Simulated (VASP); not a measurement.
# Cs3Pr (Pm-3m) in VASP: notebook

Runs on Cs3Pr. Level: PBE. Tasks: single point.

Everything below comes from runs of VASP 6.6.1. Logs are shortened: lines on timing, memory, paths and dates and some standing lists are left out, and cuts for length are marked.

### Step 1. The cell of the first run

The structure is cubic, space group Pm-3m (No. 221). The conventional cell has a = 6.490 Å, b = 6.490 Å, c = 6.490 Å, α = 90.00°, β = 90.00°, γ = 90.00°.

The cell was built from a structure type or drawn by symmetry, and may not be a known phase.

### Step 2. Single point, PBE

Contents of INCAR:

```
SYSTEM = Cs3Pr
PREC = Accurate
ENCUT = 500
EDIFF = 1E-6
ISMEAR = 0
SIGMA = 0.2
LREAL = .FALSE.
LASPH = .TRUE.
NELM = 200
ALGO = Normal
ISIF = 2
LWAVE = .FALSE.
LCHARG = .FALSE.
GGA = PE
NBANDS = 27
GGA_COMPAT = .FALSE.
LMAXMIX = 6
```

Contents of KPOINTS:

```
Automatic mesh
0
G
  4 4 4
  0 0 0
```

Contents of POSCAR:

```
Cs3Pr
1.0
    6.4896868527      0.0000000000      0.0000000000
    0.0000000000      6.4896868527      0.0000000000
    0.0000000000      0.0000000000      6.4896868527
Cs Pr
3 1
Direct
    0.5000000000      0.0000000000      0.0000000000
    0.0000000000      0.5000000000      0.0000000000
    0.0000000000      0.0000000000      0.5000000000
    0.5000000000      0.5000000000      0.5000000000
```

Potentials or basis: VASP PAW PBE potentials, release 64 (Cs_sv, Pr_3), 4f in core.

On the command line:

```console
$ cat potpaw_PBE.64/Cs_sv/POTCAR potpaw_PBE.64/Pr_3/POTCAR > POTCAR
$ mpirun -np 1 vasp_std > vasp.out
```

OUTCAR:

```text
SYSTEM = Cs3Pr
   PREC = Accurate
   ENCUT = 500
   EDIFF = 1E-6
   ISMEAR = 0
   LREAL = .FALSE.
   LASPH = .TRUE.
   NELM = 200
   ISIF = 2
   GGA = PE

 ion  position               nearest neighbor table
   1  0.500  0.000  0.000-
   2  0.000  0.500  0.000-
   3  0.000  0.000  0.500-
   4  0.500  0.500  0.500-

  LATTYP: Found a simple cubic cell.
 ALAT       =     6.4896868527

  Lattice vectors:

 A1 = (   6.4896868527,   0.0000000000,   0.0000000000)
 A2 = (   0.0000000000,   6.4896868527,   0.0000000000)
 A3 = (   0.0000000000,   0.0000000000,   6.4896868527)

Analysis of symmetry for initial positions (statically):
=====================================================================
 Subroutine PRICEL returns:
 Original cell was already a primitive cell.

 Routine SETGRP: Setting up the symmetry group for a
 simple cubic supercell.

 Subroutine GETGRP returns: Found 48 space group operations
 (whereof 48 operations were pure point group operations)
 out of a pool of 48 trial point group operations.

The static configuration has the point symmetry O_h .

Analysis of symmetry for dynamics (positions and initial velocities):
=====================================================================
 Subroutine PRICEL returns:
 Original cell was already a primitive cell.

 Routine SETGRP: Setting up the symmetry group for a
 simple cubic supercell.

 Subroutine GETGRP returns: Found 48 space group operations
 (whereof 48 operations were pure point group operations)
 out of a pool of 48 trial point group operations.

The dynamic configuration has the point symmetry O_h .

 Subroutine INISYM returns: Found 48 space group operations
 (whereof 48 operations are pure point group operations),
 and found     1 'primitive' translations

----------------------------------------------------------------------------------------

                                     Primitive cell

  volume of cell :     273.3199

  direct lattice vectors                    reciprocal lattice vectors
     6.489686853  0.000000000  0.000000000     0.154090640  0.000000000  0.000000000
     0.000000000  6.489686853  0.000000000     0.000000000  0.154090640  0.000000000
     0.000000000  0.000000000  6.489686853     0.000000000  0.000000000  0.154090640

  length of vectors
     6.489686853  6.489686853  6.489686853     0.154090640  0.154090640  0.154090640

  position of ions in fractional coordinates (direct lattice)
     0.500000000  0.000000000  0.000000000
     0.000000000  0.500000000  0.000000000
     0.000000000  0.000000000  0.500000000
     0.500000000  0.500000000  0.500000000

  ion indices of the primitive-cell ions
   primitive index   ion index
                 1           1
                 2           2
                 3           3
                 4           4

----------------------------------------------------------------------------------------

 KPOINTS: Automatic mesh

Automatic generation of k-mesh.
 Grid dimensions read from file:
 generate k-points for:    4    4    4

 Generating k-lattice:

  Cartesian coordinates                     Fractional coordinates (reciprocal lattice)
     0.038522660  0.000000000  0.000000000     0.250000000  0.000000000  0.000000000
     0.000000000  0.038522660  0.000000000     0.000000000  0.250000000  0.000000000
     0.000000000  0.000000000  0.038522660     0.000000000  0.000000000  0.250000000

  Length of vectors
     0.038522660  0.038522660  0.038522660

  Shift w.r.t. Gamma in fractional coordinates (k-lattice)
     0.000000000  0.000000000  0.000000000

 Subroutine IBZKPT returns following result:
 ===========================================

 Found     10 irreducible k-points:

 Following reciprocal coordinates:
            Coordinates               Weight
  0.000000  0.000000  0.000000      1.000000
  0.250000  0.000000  0.000000      6.000000
  0.500000  0.000000  0.000000      3.000000
  0.250000  0.250000  0.000000     12.000000
  0.500000  0.250000  0.000000     12.000000
  0.500000  0.500000  0.000000      3.000000
  0.250000  0.250000  0.250000      8.000000
  0.500000  0.250000  0.250000     12.000000
  0.500000  0.500000  0.250000      6.000000
  0.500000  0.500000  0.500000      1.000000
   k-points           NKPTS =     10   k-points in BZ     NKDIM =     10   number of bands    NBANDS=     27
   number of dos      NEDOS =    301   number of ions     NIONS =      4
   total plane-waves  NPLWV = 110592
   dimension x,y,z NGX =    48 NGY =   48 NGZ =   48
   dimension x,y,z NGXF=    96 NGYF=   96 NGZF=   96
   ions per type =               3   1
   NGX,Y,Z   is equivalent  to a cutoff of  12.30, 12.30, 12.30 a.u.
   NGXF,Y,Z  is equivalent  to a cutoff of  24.59, 24.59, 24.59 a.u.
 SYSTEM =  Cs3Pr
   PREC   = accura    normal or accurate (medium, high low for compatibility)
   ISTART =      0    job   : 0-new  1-cont  2-samecut
   ICHARG =      2    charge: 1-file 2-atom 10-const
   ISPIN  =      1    spin polarized calculation?
   LNONCOLLINEAR =      F non collinear calculations
   LSORBIT =      F    spin-orbit coupling
   LASPH  =      T    aspherical Exc in radial PAW
   ENCUT  =  500.0 eV  36.75 Ry    6.06 a.u.  11.83 11.83 11.83*2*pi/ulx,y,z
   NELM   =    200;   NELMIN=  2; NELMDL= -5     # of ELM steps
   EDIFF  = 0.1E-05   stopping-criterion for ELM
   LREAL  =      F    real-space projection
   EDIFFG = 0.1E-04   stopping-criterion for IOM
   NSW    =      0    number of steps for IOM
   IBRION =     -1    ionic relax: 0-MD 1-quasi-New 2-CG
   NFREE  =      0    steps in history (QN), initial steepest desc. (CG)
   ISIF   =      2    stress and relaxation
   ISYM   =      2    0-nonsym 1-usesym 2-fastsym
   POTIM  = 0.5000    time-step for ionic-motion
   TEBEG  =    0.0;   TEEND  =   0.0 temperature during run
   PSTRESS=    0.0 pullay stress
   NELECT =      38.0000    total number of electrons
   NUPDOWN=      -1.0000    fix difference up-down
   EMIN   =  10.00;   EMAX   =-10.00  energy-range for DOS
   EFERMI =   0.00;   METHOD = LEGACY
   ISMEAR =     0;   SIGMA  =   0.20  broadening in eV -4-tet -1-fermi 0-gaus
   EFERMI_NEDOS =   21; number of points for ismear=-14 and -15
   IALGO  =     38    algorithm
   IMIX   =      4    mixing-type and parameters
     AMIX     =   0.40;   BMIX     =  1.00
     AMIX_MAG =   1.60;   BMIX_MAG =  1.00
  volume/ion in A,a.u.               =      68.33       461.11
  Fermi-wavevector in a.u.,A,eV,Ry     =   0.848097  1.602671  9.786247  0.719269
  Thomas-Fermi vector in A             =   1.963707
   LORBIT       =      0    0 simple, 1 ext, 2 COOP (PROOUT), +10 PAW based schemes
   GGA     = PE    functional components
   LHFCALC =     F    Hartree Fock is set to
   AEXX    =    0.0000 exact exchange contribution
   IVDW    =     0    specifies the selected vdW correction
   LEPSILON=     F    determine dielectric tensor
   LRPA    =     F    only Hartree local field effects (RPA)
 non-spin polarized calculation
 Gauss-broadening in eV      SIGMA  =   0.20
  energy-cutoff  :      500.00
  volume of cell :      273.32
 maximum number of plane-waves:      6979
 NGX is ok and might be reduce to    48
   NGX = 23   NGY = 23   NGZ = 23

 number of electron      38.0000014 magnetization

 Free energy of the ion-electron system (eV)
  ---------------------------------------------------
  ext. energy  EPLUGINS =         0.00000000
  ---------------------------------------------------
  free energy    TOTEN  =        -4.84332802 eV

  energy without entropy =       -4.65131274  energy(sigma->0) =       -4.74732038

 E-fermi :   1.6305     XC(G=0):  -6.9967

 val. band max:        1.5879753568   @ k =   0.5000   0.0000   0.0000
 cond. band min:       1.6409074830   @ k =   0.2500   0.0000   0.0000
 fundamental gap:      0.0529321262
 Fermi energy:         1.6305068875

 k-point     1 :       0.0000    0.0000    0.0000
  band No.  band energies     occupation
      1     -36.3274      2.00000
      2     -21.6391      2.00000
      3     -21.5762      2.00000
      4     -21.5762      2.00000
      5     -18.2030      2.00000
      6     -18.2030      2.00000
[... 19 lines left out ...]
     26       3.9298      0.00000
     27       3.9642      0.00000

 k-point     2 :       0.2500    0.0000    0.0000
  band No.  band energies     occupation
      1     -36.3274      2.00000
      2     -21.6311      2.00000
      3     -21.5843      2.00000
      4     -21.5762      2.00000
      5     -18.2030      2.00000
      6     -18.2030      2.00000
[... 19 lines left out ...]
     26       3.4199      0.00000
     27       3.6539      0.00000

 k-point     3 :       0.5000    0.0000    0.0000
  band No.  band energies     occupation
      1     -36.3274      2.00000
      2     -21.6183      2.00000
      3     -21.5972      2.00000
      4     -21.5761      2.00000
      5     -18.2030      2.00000
      6     -18.2029      2.00000
[... 19 lines left out ...]
     26       2.9717      0.00000
     27       3.3920      0.00000

 k-point     4 :       0.2500    0.2500    0.0000
  band No.  band energies     occupation
      1     -36.3274      2.00000
      2     -21.6241      2.00000
      3     -21.5867      2.00000
      4     -21.5807      2.00000
      5     -18.2032      2.00000
      6     -18.2030      2.00000
[... 19 lines left out ...]
     26       3.1338      0.00000
     27       3.7228      0.00000
[... 96 lines left out ...]
      4     -21.5865      2.00000
      5     -18.2034      2.00000
      6     -18.2033      2.00000
[... 19 lines left out ...]
     26       3.0817      0.00000
     27       3.5945      0.00000

 k-point     9 :       0.5000    0.5000    0.2500
  band No.  band energies     occupation
      1     -36.3274      2.00000
      2     -21.5969      2.00000
      3     -21.5969      2.00000
      4     -21.5969      2.00000
      5     -18.2036      2.00000
      6     -18.2036      2.00000
[... 19 lines left out ...]
     26       3.0303      0.00000
     27       3.5718      0.00000

 k-point    10 :       0.5000    0.5000    0.5000
  band No.  band energies     occupation
      1     -36.3274      2.00000
      2     -21.5968      2.00000
      3     -21.5968      2.00000
      4     -21.5968      2.00000
      5     -18.2038      2.00000
      6     -18.2038      2.00000
[... 19 lines left out ...]
     26       3.4434      0.00000
     27       3.4435      0.00000

------------------------ aborting loop because EDIFF is reached ----------------------------------------

  FORCE on cell =-STRESS in cart. coord.  units (eV):
  Direction    XX          YY          ZZ          XY          YZ          ZX
  --------------------------------------------------------------------------------------
  -------------------------------------------------------------------------------------
  Total        0.9536702      0.9536702      0.9536702      0.0000000     -0.0000000      0.0000000
  in kB        5.5903316      5.5903316      5.5903316      0.0000000     -0.0000000      0.0000000
  external PRESSURE =       5.5903316 kB  Pullay stress =       0.0000000 kB

 VOLUME and BASIS-vectors are now :
 -----------------------------------------------------------------------------
  energy-cutoff  :      500.00
  volume of cell :      273.32
      direct lattice vectors                 reciprocal lattice vectors
     6.489686853  0.000000000  0.000000000     0.154090640  0.000000000  0.000000000
     0.000000000  6.489686853  0.000000000     0.000000000  0.154090640  0.000000000
     0.000000000  0.000000000  6.489686853     0.000000000  0.000000000  0.154090640

 POSITION                                       TOTAL-FORCE (eV/Angst)
 -----------------------------------------------------------------------------------
      3.24484      0.00000      0.00000         0.000000      0.000000      0.000000
      0.00000      3.24484      0.00000         0.000000      0.000000      0.000000
      0.00000      0.00000      3.24484         0.000000      0.000000      0.000000
      3.24484      3.24484      3.24484         0.000000      0.000000      0.000000
 -----------------------------------------------------------------------------------
    total drift:                                0.000000     -0.000000      0.000000

  FREE ENERGIE OF THE ION-ELECTRON SYSTEM (eV)
  ---------------------------------------------------
  free  energy   TOTEN  =        -4.8433280193 eV

  energy  without entropy=       -4.6513127410  energy(sigma->0) =       -4.74732038
```

It took 45 s on 1 thread of Intel Xeon 6975P-C (Granite Rapids), shared host; peak memory 0.34 GiB.

What came out:

| Property | Result |
| --- | --- |
| Free energy | -4.8433 eV |
| Pressure | 0.6 GPa |
| Band gap on the k mesh | zero (bands 19 and 20 overlap by 0.54 eV) |

Caveat: spin-orbit coupling is left out, which moves the levels of the heavy elements; the 4f electrons are frozen in the core, so they carry no moment and show no levels.

### Step 3. Single point, PBE

This run uses another cell than the first one, of 72.57 Å³/atom.

Contents of INCAR:

```
PREC     = Accurate       # precision mode
ENCUT    = 500            # plane-wave cutoff, eV
EDIFF    = 1E-6           # SCF threshold, eV
ISMEAR   = 0              # smearing method
SIGMA    = 0.2            # smearing width, eV
LREAL    = F              # projectors in reciprocal space
LASPH    = T              # aspherical terms in the spheres
NELM     = 200            # most SCF steps
ALGO     = Normal         # electronic algorithm
ISIF     = 2              # what is computed and relaxed
LWAVE    = F              # write WAVECAR
LCHARG   = F              # write CHGCAR
GGA      = PE             # functional
NBANDS   = 27             # bands
GGA_COMPAT= F            
LMAXMIX  = 6              # l up to which the mixer works
```

Contents of KPOINTS:

```
regular mesh
0
Gamma
  4 4 4
```

Contents of POSCAR:

```
Cs3Pr
1.0
    6.6213673590      0.0000000000      0.0000000000
    0.0000000000      6.6213673590      0.0000000000
    0.0000000000      0.0000000000      6.6213673590
Cs Pr
3 1
Direct
    0.0000000000      0.5000000000      0.5000000000
    0.5000000000      0.0000000000      0.5000000000
    0.5000000000      0.5000000000      0.0000000000
    0.0000000000      0.0000000000      0.0000000000
```

Potentials or basis: VASP PAW PBE potentials, release 64 (Cs_sv, Pr_3), 4f in core.

On the command line:

```console
$ cat potpaw_PBE.64/Cs_sv/POTCAR potpaw_PBE.64/Pr_3/POTCAR > POTCAR
$ mpirun -np 1 vasp_std > vasp.out
```

Wall time 54 s (1 thread of Intel Xeon 6975P-C (Granite Rapids), shared host); peak memory 0.34 GiB.

Results (log left out):

```yaml
Free_energy: -4.8878 eV
Pressure: 0.3 GPa
Band_gap_on_the_k_mesh: zero (bands 19 and 20 overlap by 0.50 eV)
```

Levels at points of the mesh, in eV from the Fermi level:
```csv
k point,band 15,band 16,band 17,band 18,band 19,band 20,band 21,band 22,band 23,band 24
"(0.00, 0.00, 0.00)",-9.94,-9.94,-2.29,-0.45,-0.45,-0.18,0.08,0.08,0.08,2.15
"(0.50, 0.00, 0.00)",-9.97,-9.97,-1.38,-0.79,-0.03,0.25,0.44,0.44,0.64,0.65
"(0.50, 0.50, 0.00)",-10.01,-9.90,-0.84,-0.17,0.01,0.01,0.33,0.43,0.43,0.81
"(0.50, 0.50, 0.50)",-9.90,-9.90,-1.06,-0.39,-0.39,-0.39,0.68,0.68,1.18,1.18
```

Caveat: spin-orbit coupling is left out, which moves the levels of the heavy elements; the 4f electrons are frozen in the core, so they carry no moment and show no levels.
